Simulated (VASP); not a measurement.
# FeSi (P2_13) in VASP: single point with PBEsol

Aim: the single point of FeSi with PBEsol.

All numbers are computed with VASP 6.6.1; they aren't measurements. Logs are shortened: lines on timing, memory, paths and dates and some standing lists are left out, and cuts for length are marked.

## (1) The cell of the first run

It takes space group P2_13 (No. 198, cubic). Conventional cell: a = 4.403 Å, b = 4.403 Å, c = 4.403 Å, α = 90.00°, β = 90.00°, γ = 90.00°. Within 3.0 Å of Fe (site symmetry 3) lie 7 Si at 2.26 to 2.47 Å and 6 Fe at 2.70 Å. Within 3.0 Å of Si (site symmetry 3) lie 7 Fe at 2.26 to 2.47 Å and 6 Si at 2.73 Å.

## (2) Single point, PBEsol

Input file INCAR:

```
SYSTEM = FeSi
PREC = Accurate ; ENCUT = 600
EDIFF = 1E-6 ; ISMEAR = 0
SIGMA = 0.01 ; LREAL = .False.
LASPH = .True. ; NELM = 120
ALGO = Normal ; ISIF = 2
LWAVE = .False. ; LCHARG = .False.
GGA = PS ; NBANDS = 34
GGA_COMPAT = .False.
```

Input file KPOINTS:

```
regular mesh
0
Gamma
  4 4 4
  0 0 0
```

Input file POSCAR:

```
FeSi
1.0
    4.4033888676      0.0000000000      0.0000000000
    0.0000000000      4.4033888676      0.0000000000
    0.0000000000      0.0000000000      4.4033888676
Fe Si
4 4
Direct
    0.8631439298      0.6368560702      0.3631439298
    0.6368560702      0.3631439298      0.8631439298
    0.3631439298      0.8631439298      0.6368560702
    0.1368560702      0.1368560702      0.1368560702
    0.1590252795      0.3409747205      0.6590252795
    0.3409747205      0.6590252795      0.1590252795
    0.6590252795      0.1590252795      0.3409747205
    0.8409747205      0.8409747205      0.8409747205
```

Potentials or basis: VASP PAW PBE potentials, release 64 (Fe, Si).

Command:

```console
> cat potpaw_PBE.64/Fe/POTCAR potpaw_PBE.64/Si/POTCAR > POTCAR
> mpirun -np 1 vasp_std > vasp.out
```

OUTCAR:

```text
SYSTEM = FeSi
   PREC = Accurate
   ENCUT = 600
   EDIFF = 1E-6
   ISMEAR = 0
   LREAL = .False.
   LASPH = .True.
   NELM = 120
   ISIF = 2
   GGA = PS

 ion  position               nearest neighbor table
   1  0.863  0.637  0.363-   5 2.26   6 2.29   7 2.29   8 2.29   7 2.47   8 2.47   6 2.47   2 2.70
                             2 2.70   3 2.70   4 2.70   3 2.70   4 2.70
   2  0.637  0.363  0.863-   6 2.26   5 2.29   7 2.29   8 2.29   5 2.47   7 2.47   8 2.47   1 2.70
                             1 2.70   3 2.70   3 2.70   4 2.70   4 2.70
   3  0.363  0.863  0.637-   7 2.26   6 2.29   5 2.29   8 2.29   6 2.47   5 2.47   8 2.47   1 2.70
                             4 2.70   2 2.70   2 2.70   1 2.70   4 2.70
   4  0.137  0.137  0.137-   8 2.26   6 2.29   7 2.29   5 2.29   6 2.47   5 2.47   7 2.47   2 2.70
                             3 2.70   1 2.70   3 2.70   1 2.70   2 2.70
   5  0.159  0.341  0.659-   1 2.26   2 2.29   3 2.29   4 2.29   3 2.47   4 2.47   2 2.47   8 2.73
                             6 2.73   6 2.73   8 2.73   7 2.73   7 2.73
   6  0.341  0.659  0.159-   2 2.26   1 2.29   3 2.29   4 2.29   1 2.47   3 2.47   4 2.47   8 2.73
                             5 2.73   5 2.73   7 2.73   7 2.73   8 2.73
   7  0.659  0.159  0.341-   3 2.26   2 2.29   1 2.29   4 2.29   2 2.47   1 2.47   4 2.47   8 2.73
                             8 2.73   5 2.73   6 2.73   6 2.73   5 2.73
   8  0.841  0.841  0.841-   4 2.26   2 2.29   3 2.29   1 2.29   2 2.47   1 2.47   3 2.47   5 2.73
                             6 2.73   7 2.73   7 2.73   5 2.73   6 2.73

  LATTYP: Found a simple cubic cell.
 ALAT       =     4.4033888676

  Lattice vectors:

 A1 = (   4.4033888676,   0.0000000000,   0.0000000000)
 A2 = (   0.0000000000,   4.4033888676,   0.0000000000)
 A3 = (   0.0000000000,   0.0000000000,   4.4033888676)

Analysis of symmetry for initial positions (statically):
=====================================================================
 Subroutine PRICEL returns:
 Original cell was already a primitive cell.

 Routine SETGRP: Setting up the symmetry group for a
 simple cubic supercell.

 Subroutine GETGRP returns: Found 12 space group operations
 (whereof  3 operations were pure point group operations)
 out of a pool of 48 trial point group operations.

The static configuration has the point symmetry C_3 .
 The point group associated with its full space group is T   .

Analysis of symmetry for dynamics (positions and initial velocities):
=====================================================================
 Subroutine PRICEL returns:
 Original cell was already a primitive cell.

 Routine SETGRP: Setting up the symmetry group for a
 simple cubic supercell.

 Subroutine GETGRP returns: Found 12 space group operations
 (whereof  3 operations were pure point group operations)
 out of a pool of 48 trial point group operations.

The dynamic configuration has the point symmetry C_3 .
 The point group associated with its full space group is T   .

 Subroutine INISYM returns: Found 12 space group operations
 (whereof  3 operations are pure point group operations),
 and found     1 'primitive' translations

----------------------------------------------------------------------------------------

                                     Primitive cell

  volume of cell :      85.3810

  direct lattice vectors                    reciprocal lattice vectors
     4.403388868  0.000000000  0.000000000     0.227097817  0.000000000  0.000000000
     0.000000000  4.403388868  0.000000000     0.000000000  0.227097817  0.000000000
     0.000000000  0.000000000  4.403388868     0.000000000  0.000000000  0.227097817

  length of vectors
     4.403388868  4.403388868  4.403388868     0.227097817  0.227097817  0.227097817

  position of ions in fractional coordinates (direct lattice)
     0.863143930  0.636856070  0.363143930
     0.636856070  0.363143930  0.863143930
     0.363143930  0.863143930  0.636856070
     0.136856070  0.136856070  0.136856070
     0.159025279  0.340974721  0.659025279
     0.340974721  0.659025279  0.159025279
     0.659025279  0.159025279  0.340974721
     0.840974721  0.840974721  0.840974721

  ion indices of the primitive-cell ions
   primitive index   ion index
                 1           1
                 2           2
                 3           3
                 4           4
                 5           5
                 6           6
                 7           7
                 8           8

----------------------------------------------------------------------------------------

 KPOINTS: regular mesh

Automatic generation of k-mesh.
 Grid dimensions read from file:
 generate k-points for:    4    4    4

 Generating k-lattice:

  Cartesian coordinates                     Fractional coordinates (reciprocal lattice)
     0.056774454  0.000000000  0.000000000     0.250000000  0.000000000  0.000000000
     0.000000000  0.056774454  0.000000000     0.000000000  0.250000000  0.000000000
     0.000000000  0.000000000  0.056774454     0.000000000  0.000000000  0.250000000

  Length of vectors
     0.056774454  0.056774454  0.056774454

  Shift w.r.t. Gamma in fractional coordinates (k-lattice)
     0.000000000  0.000000000  0.000000000

 Subroutine IBZKPT returns following result:
 ===========================================

 Found     11 irreducible k-points:

 Following reciprocal coordinates:
            Coordinates               Weight
  0.000000  0.000000  0.000000      1.000000
  0.250000  0.000000  0.000000      6.000000
  0.500000  0.000000  0.000000      3.000000
  0.250000  0.250000  0.000000     12.000000
  0.500000  0.250000  0.000000      6.000000
 -0.250000  0.500000  0.000000      6.000000
  0.500000  0.500000  0.000000      3.000000
  0.250000  0.250000  0.250000      8.000000
  0.500000  0.250000  0.250000     12.000000
  0.500000  0.500000  0.250000      6.000000
  0.500000  0.500000  0.500000      1.000000
   k-points           NKPTS =     11   k-points in BZ     NKDIM =     11   number of bands    NBANDS=     34
   number of dos      NEDOS =    301   number of ions     NIONS =      8
   total plane-waves  NPLWV =  46656
   dimension x,y,z NGX =    36 NGY =   36 NGZ =   36
   dimension x,y,z NGXF=    72 NGYF=   72 NGZF=   72
   ions per type =               4   4
   NGX,Y,Z   is equivalent  to a cutoff of  13.59, 13.59, 13.59 a.u.
   NGXF,Y,Z  is equivalent  to a cutoff of  27.18, 27.18, 27.18 a.u.
 SYSTEM =  FeSi
   PREC   = accura    normal or accurate (medium, high low for compatibility)
   ISTART =      0    job   : 0-new  1-cont  2-samecut
   ICHARG =      2    charge: 1-file 2-atom 10-const
   ISPIN  =      1    spin polarized calculation?
   LNONCOLLINEAR =      F non collinear calculations
   LSORBIT =      F    spin-orbit coupling
   LASPH  =      T    aspherical Exc in radial PAW
   ENCUT  =  600.0 eV  44.10 Ry    6.64 a.u.   8.79  8.79  8.79*2*pi/ulx,y,z
   NELM   =    120;   NELMIN=  2; NELMDL= -5     # of ELM steps
   EDIFF  = 0.1E-05   stopping-criterion for ELM
   LREAL  =      F    real-space projection
   EDIFFG = 0.1E-04   stopping-criterion for IOM
   NSW    =      0    number of steps for IOM
   IBRION =     -1    ionic relax: 0-MD 1-quasi-New 2-CG
   NFREE  =      0    steps in history (QN), initial steepest desc. (CG)
   ISIF   =      2    stress and relaxation
   ISYM   =      2    0-nonsym 1-usesym 2-fastsym
   POTIM  = 0.5000    time-step for ionic-motion
   TEBEG  =    0.0;   TEEND  =   0.0 temperature during run
   PSTRESS=    0.0 pullay stress
   NELECT =      48.0000    total number of electrons
   NUPDOWN=      -1.0000    fix difference up-down
   EMIN   =  10.00;   EMAX   =-10.00  energy-range for DOS
   EFERMI =   0.00;   METHOD = LEGACY
   ISMEAR =     0;   SIGMA  =   0.01  broadening in eV -4-tet -1-fermi 0-gaus
   EFERMI_NEDOS =   21; number of points for ismear=-14 and -15
   IALGO  =     38    algorithm
   IMIX   =      4    mixing-type and parameters
     AMIX     =   0.40;   BMIX     =  1.00
     AMIX_MAG =   1.60;   BMIX_MAG =  1.00
  volume/ion in A,a.u.               =      10.67        72.02
  Fermi-wavevector in a.u.,A,eV,Ry     =   1.351144  2.553291 24.838650  1.825589
  Thomas-Fermi vector in A             =   2.478590
   LORBIT       =      0    0 simple, 1 ext, 2 COOP (PROOUT), +10 PAW based schemes
   GGA     = PS    functional components
   LHFCALC =     F    Hartree Fock is set to
   AEXX    =    0.0000 exact exchange contribution
   IVDW    =     0    specifies the selected vdW correction
   LEPSILON=     F    determine dielectric tensor
   LRPA    =     F    only Hartree local field effects (RPA)
 non-spin polarized calculation
 Gauss-broadening in eV      SIGMA  =   0.01
  energy-cutoff  :      600.00
  volume of cell :       85.38
 maximum number of plane-waves:      2897
   NGX = 17   NGY = 17   NGZ = 17

 number of electron      48.0000004 magnetization

 Free energy of the ion-electron system (eV)
  ---------------------------------------------------
  ext. energy  EPLUGINS =         0.00000000
  ---------------------------------------------------
  free energy    TOTEN  =       -63.82532444 eV

  energy without entropy =      -63.82532444  energy(sigma->0) =      -63.82532444

 E-fermi :  10.0955     XC(G=0): -13.0502

 val. band max:       10.0071540104   @ k =   0.5000   0.0000   0.0000
 cond. band min:      10.1604795593   @ k =   0.2500   0.2500   0.0000
 fundamental gap:      0.1533255489
 Fermi energy:        10.0955347469

 k-point     1 :       0.0000    0.0000    0.0000
  band No.  band energies     occupation
      1      -3.4675      2.00000
      2       1.9996      2.00000
      3       1.9996      2.00000
      4       1.9996      2.00000
      5       4.8236      2.00000
      6       4.8236      2.00000
[... 26 lines left out ...]
     33      14.4802      0.00000
     34      14.4802      0.00000
[... 339 lines left out ...]
      4       0.7758      2.00000
      5       3.3798      2.00000
      6       3.3798      2.00000
[... 26 lines left out ...]
     33      16.3542      0.00000
     34      16.3542      0.00000

------------------------ aborting loop because EDIFF is reached ----------------------------------------

  FORCE on cell =-STRESS in cart. coord.  units (eV):
  Direction    XX          YY          ZZ          XY          YZ          ZX
  --------------------------------------------------------------------------------------
  -------------------------------------------------------------------------------------
  Total        0.3262404      0.3262404      0.3262404     -0.0000000      0.0000000      0.0000000
  in kB        6.1219135      6.1219135      6.1219135     -0.0000000      0.0000000      0.0000000
  external PRESSURE =       6.1219135 kB  Pullay stress =       0.0000000 kB

 VOLUME and BASIS-vectors are now :
 -----------------------------------------------------------------------------
  energy-cutoff  :      600.00
  volume of cell :       85.38
      direct lattice vectors                 reciprocal lattice vectors
     4.403388868  0.000000000  0.000000000     0.227097817  0.000000000  0.000000000
     0.000000000  4.403388868  0.000000000     0.000000000  0.227097817  0.000000000
     0.000000000  0.000000000  4.403388868     0.000000000  0.000000000  0.227097817

 POSITION                                       TOTAL-FORCE (eV/Angst)
 -----------------------------------------------------------------------------------
      3.80076      2.80432      1.59906        -0.027166      0.027166     -0.027166
      2.80432      1.59906      3.80076         0.027166     -0.027166     -0.027166
      1.59906      3.80076      2.80432        -0.027166     -0.027166      0.027166
      0.60263      0.60263      0.60263         0.027166      0.027166      0.027166
      0.70025      1.50144      2.90194        -0.006692      0.006692     -0.006692
      1.50144      2.90194      0.70025         0.006692     -0.006692     -0.006692
      2.90194      0.70025      1.50144        -0.006692     -0.006692      0.006692
      3.70314      3.70314      3.70314         0.006692      0.006692      0.006692
 -----------------------------------------------------------------------------------
    total drift:                               -0.000001     -0.000001     -0.000000

  FREE ENERGIE OF THE ION-ELECTRON SYSTEM (eV)
  ---------------------------------------------------
  free  energy   TOTEN  =       -63.8253244385 eV

  energy  without entropy=      -63.8253244385  energy(sigma->0) =      -63.82532444
```

It took 44 s on 1 thread of Intel Xeon (Emerald Rapids), shared host; peak memory 0.21 GiB.

What came out:

* Free energy: -63.8253 eV
* Pressure: 0.6 GPa
* Largest force: 0.047 eV/Å
* Band gap on the k mesh: 0.15 eV (least direct gap 0.18 eV)

Forces on the atoms (eV/Å):
```
Fe  -0.027  0.027 -0.027
Fe   0.027 -0.027 -0.027
Fe  -0.027 -0.027  0.027
Fe   0.027  0.027  0.027
Si  -0.007  0.007 -0.007
Si   0.007 -0.007 -0.007
Si  -0.007 -0.007  0.007
Si   0.007  0.007  0.007
```

Caveat: the PAW data sets were made with another functional, which shifts forces and pressure a little.
